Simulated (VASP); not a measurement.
# MnCl2 (R-3m) in VASP: single point with LDA+U

Aim: the single point of MnCl2 with LDA+U.

Everything below comes from runs of VASP 6.6.1. Logs are shortened: lines on timing, memory, paths and dates and some standing lists are left out, and cuts for length are marked.

### Step 1. The cell of the first run

It takes space group R-3m (No. 166, trigonal). Conventional cell: a = 3.686 Å, b = 3.686 Å, c = 17.470 Å, α = 90.00°, β = 90.00°, γ = 120.00°. Mn (site symmetry -3m) has 6 Cl at 2.58 Å within 3.4 Å. Within 3.4 Å of Cl (site symmetry 3m) lie 3 Mn at 2.58 Å.

### Step 2. Single point, LDA+U, collinear spin, ferromagnetic start

The input, INCAR:

```
SYSTEM = MnCl2
PREC = Accurate ; ENCUT = 680
EDIFF = 1E-6 ; ISMEAR = 0
SIGMA = 0.05 ; LREAL = .FALSE.
LASPH = .TRUE. ; NELM = 200
ALGO = Normal ; ISIF = 2
LWAVE = .FALSE. ; LCHARG = .FALSE.
ISPIN = 2 ; MAGMOM = 5 0 0
LORBIT = 11 ; LMAXMIX = 4
LDAU = .TRUE. ; LDAUTYPE = 2
LDAUL = 2 -1 ; LDAUU = 7 0
LDAUJ = 0 0 ; LDAUPRINT = 1
GGA = CA ; NBANDS = 26
GGA_COMPAT = .FALSE.
```

The input, KPOINTS:

```
regular mesh
0
G
  6 6 6
  0 0 0
```

The input, POSCAR:

```
MnCl2
1.0
    1.8430003400      1.0640567400      5.8233308300
   -1.8430003400      1.0640567400      5.8233308300
    0.0000000000     -2.1281134900      5.8233308300
Mn Cl
1 2
Direct
    0.0000000000      0.0000000000      0.0000000000
    0.2500000000      0.2500000000      0.2500000000
    0.7500000000      0.7500000000      0.7500000000
```

Potentials or basis: VASP PAW LDA potentials, release 64 (Mn_sv, Cl).

Run with:

```console
cat potpaw_LDA.64/Mn_sv/POTCAR potpaw_LDA.64/Cl/POTCAR > POTCAR
mpirun -np 1 vasp_std > vasp.out
```

OUTCAR:

```text
SYSTEM = MnCl2
   PREC = Accurate
   ENCUT = 680
   EDIFF = 1E-6
   ISMEAR = 0
   LREAL = .FALSE.
   LASPH = .TRUE.
   NELM = 200
   ISIF = 2
   ISPIN = 2
   LORBIT = 11
   GGA = CA

 ion  position               nearest neighbor table
   1  0.000  0.000  0.000-   3 2.58   3 2.58   2 2.58   2 2.58   3 2.58   2 2.58
   2  0.250  0.250  0.250-   1 2.58   1 2.58   1 2.58
   3  0.750  0.750  0.750-   1 2.58   1 2.58   1 2.58

  LATTYP: Found a trigonal (rhomboedric) cell.
 ALAT       =     6.2000039480
 COS(alpha) =     0.8232754459

  Lattice vectors:

 A1 = (   1.8430003400,   1.0640567400,   5.8233308300)
 A2 = (  -1.8430003400,   1.0640567400,   5.8233308300)
 A3 = (   0.0000000000,  -2.1281134900,   5.8233308300)

Analysis of symmetry for initial positions (statically):
=====================================================================
 Subroutine PRICEL returns:
 Original cell was already a primitive cell.

 Routine SETGRP: Setting up the symmetry group for a
 trigonal (rhombohedral) supercell.

 Subroutine GETGRP returns: Found 12 space group operations
 (whereof 12 operations were pure point group operations)
 out of a pool of 12 trial point group operations.

The static configuration has the point symmetry D_3d.

Analysis of symmetry for dynamics (positions and initial velocities):
=====================================================================
 Subroutine PRICEL returns:
 Original cell was already a primitive cell.

 Routine SETGRP: Setting up the symmetry group for a
 trigonal (rhombohedral) supercell.

 Subroutine GETGRP returns: Found 12 space group operations
 (whereof 12 operations were pure point group operations)
 out of a pool of 12 trial point group operations.

The dynamic configuration has the point symmetry D_3d.

Analysis of structural, dynamic, and magnetic symmetry:
=====================================================================
 Subroutine PRICEL returns:
 Original cell was already a primitive cell.

 Routine SETGRP: Setting up the symmetry group for a
 trigonal (rhombohedral) supercell.

 Subroutine GETGRP returns: Found 12 space group operations
 (whereof 12 operations were pure point group operations)
 out of a pool of 12 trial point group operations.

The overall configuration has the point symmetry D_3d.

 Subroutine INISYM returns: Found 12 space group operations
 (whereof 12 operations are pure point group operations),
 and found     1 'primitive' translations

----------------------------------------------------------------------------------------

                                     Primitive cell

  volume of cell :      68.5193

  direct lattice vectors                    reciprocal lattice vectors
     1.843000340  1.064056740  5.823330830     0.271296749  0.156633251  0.057241009
    -1.843000340  1.064056740  5.823330830    -0.271296749  0.156633251  0.057241009
     0.000000000 -2.128113490  5.823330830     0.000000000 -0.313266501  0.057241009

  length of vectors
     6.200003948  6.200003948  6.200003950     0.318453190  0.318453190  0.318453190

  position of ions in fractional coordinates (direct lattice)
     0.000000000  0.000000000  0.000000000
     0.250000000  0.250000000  0.250000000
     0.750000000  0.750000000  0.750000000

  ion indices of the primitive-cell ions
   primitive index   ion index
                 1           1
                 2           2
                 3           3

[... 69 lines left out ...]
   ENCUT  =  680.0 eV  49.98 Ry    7.07 a.u.  13.18 13.18 13.18*2*pi/ulx,y,z
   NELM   =    200;   NELMIN=  2; NELMDL= -5     # of ELM steps
   EDIFF  = 0.1E-05   stopping-criterion for ELM
   LREAL  =      F    real-space projection
   EDIFFG = 0.1E-04   stopping-criterion for IOM
   NSW    =      0    number of steps for IOM
   IBRION =     -1    ionic relax: 0-MD 1-quasi-New 2-CG
   NFREE  =      0    steps in history (QN), initial steepest desc. (CG)
   ISIF   =      2    stress and relaxation
   ISYM   =      2    0-nonsym 1-usesym 2-fastsym
   POTIM  = 0.5000    time-step for ionic-motion
   TEBEG  =    0.0;   TEEND  =   0.0 temperature during run
   PSTRESS=    0.0 pullay stress
   NELECT =      29.0000    total number of electrons
   NUPDOWN=      -1.0000    fix difference up-down
   EMIN   =  10.00;   EMAX   =-10.00  energy-range for DOS
   EFERMI =   0.00;   METHOD = LEGACY
   ISMEAR =     0;   SIGMA  =   0.05  broadening in eV -4-tet -1-fermi 0-gaus
   EFERMI_NEDOS =   21; number of points for ismear=-14 and -15
   IALGO  =     38    algorithm
   IMIX   =      4    mixing-type and parameters
     AMIX     =   0.40;   BMIX     =  1.00
     AMIX_MAG =   1.60;   BMIX_MAG =  1.00
  volume/ion in A,a.u.               =      22.84       154.13
  Fermi-wavevector in a.u.,A,eV,Ry     =   1.229145  2.322748 20.555654  1.510798
  Thomas-Fermi vector in A             =   2.364044
   LORBIT       =     11    0 simple, 1 ext, 2 COOP (PROOUT), +10 PAW based schemes
 LDA+U is selected, type is set to LDAUTYPE =  2
   angular momentum for each species LDAUL =     2   -1
   U (eV)           for each species LDAUU =   7.0  0.0
   J (eV)           for each species LDAUJ =   0.0  0.0
   GGA     = CA    functional components
   LHFCALC =     F    Hartree Fock is set to
   AEXX    =    0.0000 exact exchange contribution
   IVDW    =     0    specifies the selected vdW correction
   LEPSILON=     F    determine dielectric tensor
   LRPA    =     F    only Hartree local field effects (RPA)
 spin polarized calculation
 Gauss-broadening in eV      SIGMA  =   0.05
  energy-cutoff  :      680.00
  volume of cell :       68.52
 maximum number of plane-waves:      2774
 NGX is ok and might be reduce to    54

atom =   1  type =  1  l = 2

 onsite density matrix

spin component  1

  0.9376  0.0000 -0.0000  0.0111  0.0000
  0.0000  0.9452 -0.0000  0.0000  0.0111
 -0.0000 -0.0000  0.9308  0.0000  0.0000
  0.0111  0.0000  0.0000  0.9452  0.0000
  0.0000  0.0111  0.0000  0.0000  0.9376

spin component  2

  0.0193 -0.0000  0.0000  0.0159 -0.0000
 -0.0000  0.0283  0.0000  0.0000  0.0159
  0.0000  0.0000  0.0070 -0.0000  0.0000
  0.0159  0.0000 -0.0000  0.0283  0.0000
 -0.0000  0.0159  0.0000  0.0000  0.0193

 occupancies and eigenvectors

  o =  0.0070  v =  0.0000  0.0000  0.0000  0.0000  0.0000  0.0000 -0.0000 -1.0000 -0.0000  0.0000      0.0000  0.0000  0.0000  0.0000  0.0000  0.0000  0.0000  0.0000  0.0000  0.0000
  o =  0.0073  v =  0.0000  0.0000  0.0000  0.0000  0.0000 -0.0000 -0.6043  0.0000  0.0000  0.7967      0.0000  0.0000  0.0000  0.0000  0.0000  0.0000  0.0000  0.0000  0.0000  0.0000
  o =  0.0073  v =  0.0000  0.0000  0.0000  0.0000  0.0000  0.7967 -0.0000  0.0000 -0.6043  0.0000      0.0000  0.0000  0.0000  0.0000  0.0000  0.0000  0.0000  0.0000  0.0000  0.0000
  o =  0.0403  v =  0.0000  0.0000  0.0000  0.0000  0.0000  0.6043  0.0000 -0.0000  0.7967 -0.0000      0.0000  0.0000  0.0000  0.0000  0.0000  0.0000  0.0000  0.0000  0.0000  0.0000
  o =  0.0403  v =  0.0000  0.0000  0.0000  0.0000  0.0000  0.0000 -0.7967 -0.0000  0.0000 -0.6043      0.0000  0.0000  0.0000  0.0000  0.0000  0.0000  0.0000  0.0000  0.0000  0.0000
  o =  0.9296  v =  0.0000 -0.5808 -0.0000 -0.0000  0.8140  0.0000  0.0000  0.0000  0.0000  0.0000      0.0000  0.0000  0.0000  0.0000  0.0000  0.0000  0.0000  0.0000  0.0000  0.0000
  o =  0.9296  v = -0.8140  0.0000 -0.0000  0.5808  0.0000  0.0000  0.0000  0.0000  0.0000  0.0000      0.0000  0.0000  0.0000  0.0000  0.0000  0.0000  0.0000  0.0000  0.0000  0.0000
  o =  0.9308  v =  0.0000  0.0000 -1.0000 -0.0000 -0.0000  0.0000  0.0000  0.0000  0.0000  0.0000      0.0000  0.0000  0.0000  0.0000  0.0000  0.0000  0.0000  0.0000  0.0000  0.0000
  o =  0.9532  v = -0.5808  0.0000  0.0000 -0.8140 -0.0000  0.0000  0.0000  0.0000  0.0000  0.0000      0.0000  0.0000  0.0000  0.0000  0.0000  0.0000  0.0000  0.0000  0.0000  0.0000
  o =  0.9532  v =  0.0000  0.8140  0.0000 -0.0000  0.5808  0.0000  0.0000  0.0000  0.0000  0.0000      0.0000  0.0000  0.0000  0.0000  0.0000  0.0000  0.0000  0.0000  0.0000  0.0000

 number of electron      28.9999996 magnetization       4.9999999

 Free energy of the ion-electron system (eV)
  ---------------------------------------------------
  ext. energy  EPLUGINS =         0.00000000
  ---------------------------------------------------
  free energy    TOTEN  =       -14.99401499 eV

  energy without entropy =      -14.99401499  energy(sigma->0) =      -14.99401499

 E-fermi :   2.2050     XC(G=0):  -9.4916

 val. band max:        1.7201043616   @ k =   0.5000   0.5000   0.5000
 cond. band min:       5.7637111676   @ k =   0.0000   0.0000   0.0000
 fundamental gap:      4.0436068060
 Fermi energy:         2.2049547738

 spin component 1

 k-point     1 :       0.0000    0.0000    0.0000
  band No.  band energies     occupation
      1     -77.4183      1.00000
      2     -46.6394      1.00000
      3     -46.6394      1.00000
      4     -46.6373      1.00000
      5     -12.4532      1.00000
      6     -11.6472      1.00000
[... 1385 lines left out ...]
     25      15.9352      0.00000
     26      16.8851      0.00000

 [... further k-points ...]
[... 5 lines left out ...]
  --------------------------------------------------------------------------------------
  -------------------------------------------------------------------------------------
  Total       -1.5060518     -1.5060518     -1.8778107      0.0000000      0.0000000      0.0000000
  in kB      -35.2158008    -35.2158008    -43.9085884      0.0000000      0.0000000      0.0000000
  external PRESSURE =     -38.1133967 kB  Pullay stress =       0.0000000 kB

 VOLUME and BASIS-vectors are now :
 -----------------------------------------------------------------------------
  energy-cutoff  :      680.00
  volume of cell :       68.52
      direct lattice vectors                 reciprocal lattice vectors
     1.843000340  1.064056740  5.823330830     0.271296749  0.156633251  0.057241009
    -1.843000340  1.064056740  5.823330830    -0.271296749  0.156633251  0.057241009
     0.000000000 -2.128113490  5.823330830     0.000000000 -0.313266501  0.057241009

 POSITION                                       TOTAL-FORCE (eV/Angst)
 -----------------------------------------------------------------------------------
      0.00000      0.00000      0.00000        -0.000000      0.000000      0.000000
      0.00000     -0.00000      4.36750         0.000000     -0.000000      0.605737
      0.00000     -0.00000     13.10249         0.000000      0.000000     -0.605737
 -----------------------------------------------------------------------------------
    total drift:                                0.000000      0.000000     -0.000000

  FREE ENERGIE OF THE ION-ELECTRON SYSTEM (eV)
  ---------------------------------------------------
  free  energy   TOTEN  =       -14.9940149915 eV

  energy  without entropy=      -14.9940149915  energy(sigma->0) =      -14.99401499

 total charge

# of ion       s       p       d       tot
------------------------------------------
    1        2.114   6.001   4.774  12.888
    2        1.595   3.507   0.000   5.103
    3        1.595   3.507   0.000   5.103
--------------------------------------------------
tot          5.304  13.015   4.774  23.093

 magnetization (x)

# of ion       s       p       d       tot
------------------------------------------
    1        0.018   0.013   4.572   4.603
    2        0.005   0.039   0.000   0.044
    3        0.005   0.039   0.000   0.044
--------------------------------------------------
tot          0.028   0.091   4.572   4.691
```

Wall time 8.5 min (1 thread of Intel Xeon Platinum 8375C at 2.90GHz (Ice Lake), shared host); peak memory 0.39 GiB.

What came out:

```yaml
Free_energy: -14.9940 eV
Pressure: -3.8 GPa
Largest_force: 0.606 eV/Å
Band_gap_on_the_k_mesh: 4.04 eV (least direct gap 4.16 eV)
Net_moment: 5.00 μB per cell
Site_moments: Mn +4.60; Cl +0.04 μB
Valence_electrons_inside_the_program's_atomic_spheres: Mn 12.89; Cl 5.10
```

Forces on the atoms (eV/Å):
```
Mn   0.000  0.000  0.000
Cl   0.000  0.000  0.606
Cl   0.000  0.000 -0.606
```

Levels at points of the mesh, in eV from the valence-band top:
Spin up:
```
           k point  band 14  band 15  band 16  band 17  band 18  band 19  band 20  band 21
(0.00, 0.00, 0.00)    -0.78    -0.53    -0.12    -0.12     4.04     6.04     9.36     9.36
(0.50, 0.00, 0.00)    -2.01    -1.65    -0.72    -0.34     6.00     7.16     8.86     9.19
(0.50, 0.50, 0.00)    -1.87    -1.61    -0.07    -0.03     5.16     6.27     8.19     9.55
(0.50, 0.50, 0.50)    -0.92    -0.92     0.00     0.00     5.37     6.12     9.73     9.73
```
Spin down:
```tsv
k point	band 8	band 9	band 10	band 11	band 12	band 13	band 14	band 15	band 16	band 17
(0.00, 0.00, 0.00)	-1.41	-1.41	-0.67	-0.67	-0.43	4.58	5.25	5.25	5.51	6.13
(0.50, 0.00, 0.00)	-2.99	-1.88	-1.85	-1.53	-1.49	4.53	6.06	6.10	6.40	6.60
(0.50, 0.50, 0.00)	-3.31	-1.71	-1.47	-1.28	-1.09	4.25	5.79	6.13	6.38	6.50
(0.50, 0.50, 0.50)	-1.82	-1.31	-1.31	-0.81	-0.81	4.98	5.27	5.27	6.16	6.16
```

Eigenvalues of the final occupation matrices:
```
    site  spin  trace               eigenvalues
site 1 d     1   4.70  0.93 0.93 0.93 0.95 0.95
site 1 d     2   0.10  0.01 0.01 0.01 0.04 0.04
```

Caveat: the cell stands under tension; a cell with one magnetic atom can't hold antiferromagnetic order, which such compounds often take. A k mesh can miss the band edges.
